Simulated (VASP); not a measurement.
# Te2Mo (P6_3/mmc) in VASP: notebook

The runs below take Te2Mo through single point, with PBE, r2SCAN.

Everything below comes from runs of VASP 6.6.1. Logs are shortened: lines on timing, memory, paths and dates and some standing lists are left out, and cuts for length are marked.

### 1 The cell of the first run

It takes space group P6_3/mmc (No. 194, hexagonal). The conventional cell has a = 3.542 Å, b = 3.542 Å, c = 14.177 Å, α = 90.00°, β = 90.00°, γ = 120.00°. Te (site symmetry 3m) has 3 Mo at 2.72 Å and 7 Te at 3.54 to 3.59 Å within 3.6 Å. Mo (site symmetry -6m2) has 6 Te at 2.72 Å and 6 Mo at 3.54 Å within 3.6 Å.

### 2 Single point, PBE

The input, INCAR:

```
PREC = Accurate
ENCUT = 500
EDIFF = 1E-6
ISMEAR = 0
SIGMA = 0.01
LREAL = False
LASPH = True
NELM = 120
ALGO = Normal
ISIF = 2
LWAVE = False
LCHARG = False
GGA = PE
NBANDS = 35
GGA_COMPAT = False
```

The input, KPOINTS:

```
Automatic mesh
0
Gamma
  12 12 2
```

The input, POSCAR:

```
Te2Mo
1.0
    3.5421276632      0.0000000000      0.0000000000
   -1.7710638316      3.0675725397      0.0000000000
    0.0000000000      0.0000000000     14.1766427112
Te Mo
4 2
Direct
    0.3333333333      0.6666666667      0.6234149307
    0.6666666667      0.3333333333      0.1234149307
    0.3333333333      0.6666666667      0.8765850693
    0.6666666667      0.3333333333      0.3765850693
    0.3333333333      0.6666666667      0.2500000000
    0.6666666667      0.3333333333      0.7500000000
```

Potentials or basis: VASP PAW PBE potentials, release 64 (Te, Mo_sv).

Run with:

```sh
$ cat potpaw_PBE.64/Te/POTCAR potpaw_PBE.64/Mo_sv/POTCAR > POTCAR
$ mpirun -np 1 vasp_std > vasp.out
```

OUTCAR:

```text
PREC = Accurate
   ENCUT = 500
   EDIFF = 1E-6
   ISMEAR = 0
   LREAL = False
   LASPH = True
   NELM = 120
   ISIF = 2
   GGA = PE

 ion  position               nearest neighbor table
   1  0.333  0.667  0.623-   6 2.72   6 2.72   6 2.72   3 3.59
   2  0.667  0.333  0.123-   5 2.72   5 2.72   5 2.72   4 3.59
   3  0.333  0.667  0.877-   6 2.72   6 2.72   6 2.72   1 3.59
   4  0.667  0.333  0.377-   5 2.72   5 2.72   5 2.72   2 3.59
   5  0.333  0.667  0.250-   2 2.72   4 2.72   2 2.72   4 2.72   2 2.72   4 2.72
   6  0.667  0.333  0.750-   1 2.72   3 2.72   1 2.72   3 2.72   1 2.72   3 2.72

  LATTYP: Found a hexagonal cell.
 ALAT       =     3.5421276632
 C/A-ratio  =     4.0022958118

  Lattice vectors:

 A1 = (   3.5421276632,   0.0000000000,   0.0000000000)
 A2 = (  -1.7710638316,   3.0675725397,   0.0000000000)
 A3 = (   0.0000000000,   0.0000000000,  14.1766427112)

Analysis of symmetry for initial positions (statically):
=====================================================================
 Subroutine PRICEL returns:
 Original cell was already a primitive cell.

 Routine SETGRP: Setting up the symmetry group for a
 hexagonal supercell.

 Subroutine GETGRP returns: Found 24 space group operations
 (whereof 12 operations were pure point group operations)
 out of a pool of 24 trial point group operations.

The static configuration has the point symmetry D_3d.
 The point group associated with its full space group is D_6h.

Analysis of symmetry for dynamics (positions and initial velocities):
=====================================================================
 Subroutine PRICEL returns:
 Original cell was already a primitive cell.

 Routine SETGRP: Setting up the symmetry group for a
 hexagonal supercell.

 Subroutine GETGRP returns: Found 24 space group operations
 (whereof 12 operations were pure point group operations)
 out of a pool of 24 trial point group operations.

The dynamic configuration has the point symmetry D_3d.
 The point group associated with its full space group is D_6h.

 Subroutine INISYM returns: Found 24 space group operations
 (whereof 12 operations are pure point group operations),
 and found     1 'primitive' translations

----------------------------------------------------------------------------------------

                                     Primitive cell

  volume of cell :     154.0396

  direct lattice vectors                    reciprocal lattice vectors
     3.542127663  0.000000000  0.000000000     0.282316194  0.162995331  0.000000000
    -1.771063832  3.067572540  0.000000000     0.000000000  0.325990661  0.000000000
     0.000000000  0.000000000 14.176642711     0.000000000  0.000000000  0.070538563

  length of vectors
     3.542127663  3.542127663 14.176642711     0.325990661  0.325990661  0.070538563

  position of ions in fractional coordinates (direct lattice)
     0.333333333  0.666666667  0.623414931
     0.666666667  0.333333333  0.123414931
     0.333333333  0.666666667  0.876585069
     0.666666667  0.333333333  0.376585069
     0.333333333  0.666666667  0.250000000
     0.666666667  0.333333333  0.750000000

  ion indices of the primitive-cell ions
   primitive index   ion index
                 1           1
                 2           2
                 3           3
                 4           4
                 5           5
                 6           6

----------------------------------------------------------------------------------------

 KPOINTS: Automatic mesh

Automatic generation of k-mesh.
 Grid dimensions read from file:
 generate k-points for:   12   12    2

 Generating k-lattice:

  Cartesian coordinates                     Fractional coordinates (reciprocal lattice)
     0.023526349  0.013582944  0.000000000     0.083333333 -0.000000000  0.000000000
     0.000000000  0.027165888  0.000000000     0.000000000  0.083333333  0.000000000
     0.000000000  0.000000000  0.035269281     0.000000000  0.000000000  0.500000000

  Length of vectors
     0.027165888  0.027165888  0.035269281

  Shift w.r.t. Gamma in fractional coordinates (k-lattice)
     0.000000000  0.000000000  0.000000000

 Subroutine IBZKPT returns following result:
 ===========================================

 Found     38 irreducible k-points:

 Following reciprocal coordinates:
            Coordinates               Weight
  0.000000  0.000000  0.000000      1.000000
  0.083333 -0.000000  0.000000      6.000000
  0.166667 -0.000000  0.000000      6.000000
  0.250000  0.000000  0.000000      6.000000
  0.333333 -0.000000  0.000000      6.000000
  0.416667  0.000000  0.000000      6.000000
[... 16 lines left out ...]
  0.250000  0.000000  0.500000      6.000000
  0.333333 -0.000000  0.500000      6.000000
 [... further k-points ...]
   k-points           NKPTS =     38   k-points in BZ     NKDIM =     38   number of bands    NBANDS=     35
   number of dos      NEDOS =    301   number of ions     NIONS =      6
   total plane-waves  NPLWV =  84672
   dimension x,y,z NGX =    28 NGY =   28 NGZ =  108
   dimension x,y,z NGXF=    56 NGYF=   56 NGZF=  216
   ions per type =               4   2
   NGX,Y,Z   is equivalent  to a cutoff of  13.14, 13.14, 12.66 a.u.
   NGXF,Y,Z  is equivalent  to a cutoff of  26.28, 26.28, 25.33 a.u.
 SYSTEM =  unknown system
   PREC   = accura    normal or accurate (medium, high low for compatibility)
   ISTART =      0    job   : 0-new  1-cont  2-samecut
   ICHARG =      2    charge: 1-file 2-atom 10-const
   ISPIN  =      1    spin polarized calculation?
   LNONCOLLINEAR =      F non collinear calculations
   LSORBIT =      F    spin-orbit coupling
   LASPH  =      T    aspherical Exc in radial PAW
   ENCUT  =  500.0 eV  36.75 Ry    6.06 a.u.   6.46  6.46 25.85*2*pi/ulx,y,z
   NELM   =    120;   NELMIN=  2; NELMDL= -5     # of ELM steps
   EDIFF  = 0.1E-05   stopping-criterion for ELM
   LREAL  =      F    real-space projection
   EDIFFG = 0.1E-04   stopping-criterion for IOM
   NSW    =      0    number of steps for IOM
   IBRION =     -1    ionic relax: 0-MD 1-quasi-New 2-CG
   NFREE  =      0    steps in history (QN), initial steepest desc. (CG)
   ISIF   =      2    stress and relaxation
   ISYM   =      2    0-nonsym 1-usesym 2-fastsym
   POTIM  = 0.5000    time-step for ionic-motion
   TEBEG  =    0.0;   TEEND  =   0.0 temperature during run
   PSTRESS=    0.0 pullay stress
   NELECT =      52.0000    total number of electrons
   NUPDOWN=      -1.0000    fix difference up-down
   EMIN   =  10.00;   EMAX   =-10.00  energy-range for DOS
   EFERMI =   0.00;   METHOD = LEGACY
   ISMEAR =     0;   SIGMA  =   0.01  broadening in eV -4-tet -1-fermi 0-gaus
   EFERMI_NEDOS =   21; number of points for ismear=-14 and -15
   IALGO  =     38    algorithm
   IMIX   =      4    mixing-type and parameters
     AMIX     =   0.40;   BMIX     =  1.00
     AMIX_MAG =   1.60;   BMIX_MAG =  1.00
  volume/ion in A,a.u.               =      25.67       173.25
  Fermi-wavevector in a.u.,A,eV,Ry     =   1.139896  2.154091 17.678897  1.299362
  Thomas-Fermi vector in A             =   2.276599
   LORBIT       =      0    0 simple, 1 ext, 2 COOP (PROOUT), +10 PAW based schemes
   GGA     = PE    functional components
   LHFCALC =     F    Hartree Fock is set to
   AEXX    =    0.0000 exact exchange contribution
   IVDW    =     0    specifies the selected vdW correction
   LEPSILON=     F    determine dielectric tensor
   LRPA    =     F    only Hartree local field effects (RPA)
 non-spin polarized calculation
 Gauss-broadening in eV      SIGMA  =   0.01
  energy-cutoff  :      500.00
  volume of cell :      154.04
 maximum number of plane-waves:      3946
 NGX is ok and might be reduce to    28

 number of electron      52.0000003 magnetization

 Free energy of the ion-electron system (eV)
  ---------------------------------------------------
  ext. energy  EPLUGINS =         0.00000000
  ---------------------------------------------------
  free energy    TOTEN  =       -36.02925782 eV

  energy without entropy =      -36.02925782  energy(sigma->0) =      -36.02925782

 E-fermi :   7.9726     XC(G=0): -10.2775

 val. band max:        7.7802894967   @ k =   0.0000   0.0000   0.0000
 cond. band min:       8.5956178075   @ k =   0.2500   0.1667   0.0000
 fundamental gap:      0.8153283107
 Fermi energy:         7.9726396174

 k-point     1 :       0.0000    0.0000    0.0000
  band No.  band energies     occupation
      1     -53.0405      2.00000
      2     -53.0405      2.00000
      3     -27.1946      2.00000
      4     -27.1946      2.00000
      5     -27.0897      2.00000
      6     -27.0897      2.00000
[... 27 lines left out ...]
     34      11.0973      0.00000
     35      13.3302      0.00000

 k-point     2 :       0.0833   -0.0000    0.0000
  band No.  band energies     occupation
      1     -53.0399      2.00000
      2     -53.0399      2.00000
      3     -27.1928      2.00000
      4     -27.1928      2.00000
      5     -27.0979      2.00000
      6     -27.0979      2.00000
[... 27 lines left out ...]
     34      10.9066      0.00000
     35      13.7757      0.00000

 k-point     3 :       0.1667   -0.0000    0.0000
  band No.  band energies     occupation
      1     -53.0383      2.00000
      2     -53.0382      2.00000
      3     -27.1879      2.00000
      4     -27.1879      2.00000
      5     -27.1202      2.00000
      6     -27.1202      2.00000
[... 27 lines left out ...]
     34      11.1039      0.00000
     35      14.0691      0.00000

 k-point     4 :       0.2500    0.0000    0.0000
  band No.  band energies     occupation
      1     -53.0360      2.00000
      2     -53.0360      2.00000
      3     -27.1811      2.00000
      4     -27.1811      2.00000
      5     -27.1505      2.00000
      6     -27.1505      2.00000
[... 27 lines left out ...]
     34      11.3294      0.00000
     35      13.9714      0.00000

 k-point     5 :       0.3333   -0.0000    0.0000
  band No.  band energies     occupation
      1     -53.0338      2.00000
      2     -53.0338      2.00000
      3     -27.1807      2.00000
      4     -27.1807      2.00000
      5     -27.1743      2.00000
      6     -27.1743      2.00000
[... 638 lines left out ...]
 k-point    22 :       0.1667   -0.0000    0.5000
  band No.  band energies     occupation
      1     -53.0382      2.00000
      2     -53.0382      2.00000
      3     -27.1879      2.00000
      4     -27.1879      2.00000
      5     -27.1202      2.00000
      6     -27.1202      2.00000
[... 27 lines left out ...]
     34      10.9969      0.00000
     35      14.5352      0.00000

 k-point    23 :       0.2500    0.0000    0.5000
  band No.  band energies     occupation
      1     -53.0360      2.00000
      2     -53.0360      2.00000
      3     -27.1811      2.00000
      4     -27.1811      2.00000
      5     -27.1505      2.00000
      6     -27.1505      2.00000
[... 27 lines left out ...]
     34      11.1581      0.00000
     35      13.9277      0.00000

 k-point    24 :       0.3333   -0.0000    0.5000
  band No.  band energies     occupation
      1     -53.0338      2.00000
      2     -53.0338      2.00000
      3     -27.1807      2.00000
      4     -27.1807      2.00000
      5     -27.1743      2.00000
      6     -27.1743      2.00000
[... 27 lines left out ...]
     34      11.2575      0.00000
     35      13.0027      0.00000

 [... further k-points ...]
[... 5 lines left out ...]
  --------------------------------------------------------------------------------------
  -------------------------------------------------------------------------------------
  Total        1.4021874      1.4021874      2.6755536      0.0000000     -0.0000000      0.0000000
  in kB       14.5842537     14.5842537     27.8286282      0.0000000     -0.0000000      0.0000000
  external PRESSURE =      18.9990452 kB  Pullay stress =       0.0000000 kB

 VOLUME and BASIS-vectors are now :
 -----------------------------------------------------------------------------
  energy-cutoff  :      500.00
  volume of cell :      154.04
      direct lattice vectors                 reciprocal lattice vectors
     3.542127663  0.000000000  0.000000000     0.282316194  0.162995331  0.000000000
    -1.771063832  3.067572540  0.000000000     0.000000000  0.325990661  0.000000000
     0.000000000  0.000000000 14.176642711     0.000000000  0.000000000  0.070538563

 POSITION                                       TOTAL-FORCE (eV/Angst)
 -----------------------------------------------------------------------------------
     -0.00000      2.04505      8.83793        -0.000000     -0.000000     -0.213177
      1.77106      1.02252      1.74961         0.000000      0.000000     -0.213177
     -0.00000      2.04505     12.42703        -0.000000      0.000000      0.213177
      1.77106      1.02252      5.33871         0.000000      0.000000      0.213177
     -0.00000      2.04505      3.54416         0.000000      0.000000     -0.000000
      1.77106      1.02252     10.63248         0.000000     -0.000000     -0.000000
 -----------------------------------------------------------------------------------
    total drift:                                0.000000     -0.000000      0.000000

  FREE ENERGIE OF THE ION-ELECTRON SYSTEM (eV)
  ---------------------------------------------------
  free  energy   TOTEN  =       -36.0292578185 eV

  energy  without entropy=      -36.0292578185  energy(sigma->0) =      -36.02925782
```

Run time: 4.6 min. Hardware: 1 thread of Oxide Virtual Turin-like, shared host; peak memory 0.34 GiB.

Results:

```yaml
Free_energy: -36.0293 eV
Pressure: 1.9 GPa
Largest_force: 0.213 eV/Å
Band_gap_on_the_k_mesh: 0.82 eV (least direct gap 1.00 eV)
```

Forces in eV/Å, atoms in the order of the input:
```
Te   0.000  0.000 -0.213
Te   0.000  0.000 -0.213
Te   0.000  0.000  0.213
Te   0.000  0.000  0.213
Mo   0.000  0.000  0.000
Mo   0.000  0.000  0.000
```

Caveat: spin-orbit coupling is left out, which moves the levels of the heavy elements; this functional lacks dispersion, which binds layers or chains, so the pressure and a relaxed spacing across them are unreliable. A k mesh can miss the band edges.

### 3 Single point, r2SCAN

POSCAR is that of step 2.

The input, INCAR.step1:

```
PREC = Accurate
ENCUT = 550
ISMEAR = 0
SIGMA = 0.01
LREAL = False
LASPH = True
NELM = 120
NBANDS = 35
GGA = PE
ALGO = Normal
EDIFF = 1E-5
LWAVE = True
LCHARG = False
GGA_COMPAT = False
```

The input, INCAR.step2:

```
PREC = Accurate
ENCUT = 550
EDIFF = 1E-6
ISMEAR = 0
SIGMA = 0.01
LREAL = False
LASPH = True
NELM = 120
ALGO = Normal
ISIF = 2
LWAVE = False
LCHARG = False
METAGGA = R2SCAN
LMIXTAU = True
NBANDS = 35
ISTART = 1
GGA_COMPAT = False
```

The input, KPOINTS:

```
regular mesh
0
Gamma
  12 12 2
```

Potentials or basis: VASP PAW PBE potentials, release 64 (Te, Mo_sv).

Run with:

```sh
$ cat potpaw_PBE.64/Te/POTCAR potpaw_PBE.64/Mo_sv/POTCAR > POTCAR
$ cp INCAR.step1 INCAR
$ mpirun -np 1 vasp_std > vasp.out
$ cp INCAR.step2 INCAR
$ mpirun -np 1 vasp_std > vasp.out
```

Wall time 15 min (1 thread of Oxide Virtual Turin-like, shared host); peak memory 0.39 GiB.

Results (log left out):

```yaml
Free_energy: -155.6363 eV
Pressure: 1.3 GPa
Largest_force: 0.008 eV/Å
Band_gap_on_the_k_mesh: 0.93 eV (least direct gap 1.09 eV)
```

Forces on the atoms (eV/Å):
```
Te   0.000  0.000  0.008
Te   0.000  0.000  0.008
Te   0.000  0.000 -0.008
Te   0.000  0.000 -0.008
Mo   0.000  0.000  0.000
Mo   0.000  0.000  0.000
```

Levels at points of the mesh, in eV from the valence-band top:
| k point | band 22 | band 23 | band 24 | band 25 | band 26 | band 27 | band 28 | band 29 | band 30 | band 31 |
| --- | --- | --- | --- | --- | --- | --- | --- | --- | --- | --- |
| (0.00, 0.00, 0.00) | -1.14 | -1.14 | -0.98 | -0.50 | 0.00 | 2.98 | 2.98 | 3.09 | 3.09 | 3.24 |
| (0.50, 0.00, 0.00) | -1.89 | -1.00 | -0.95 | -0.73 | -0.49 | 1.31 | 1.37 | 1.58 | 1.85 | 2.89 |
| (0.00, 0.00, 0.50) | -1.16 | -1.16 | -1.16 | -0.12 | -0.12 | 3.02 | 3.02 | 3.02 | 3.02 | 3.37 |
| (0.50, 0.00, 0.50) | -1.98 | -0.97 | -0.97 | -0.61 | -0.61 | 1.34 | 1.34 | 1.73 | 1.73 | 3.30 |

Caveat: the PAW data sets were made with another functional, which shifts forces and pressure a little; spin-orbit coupling is left out, which moves the levels of the heavy elements.
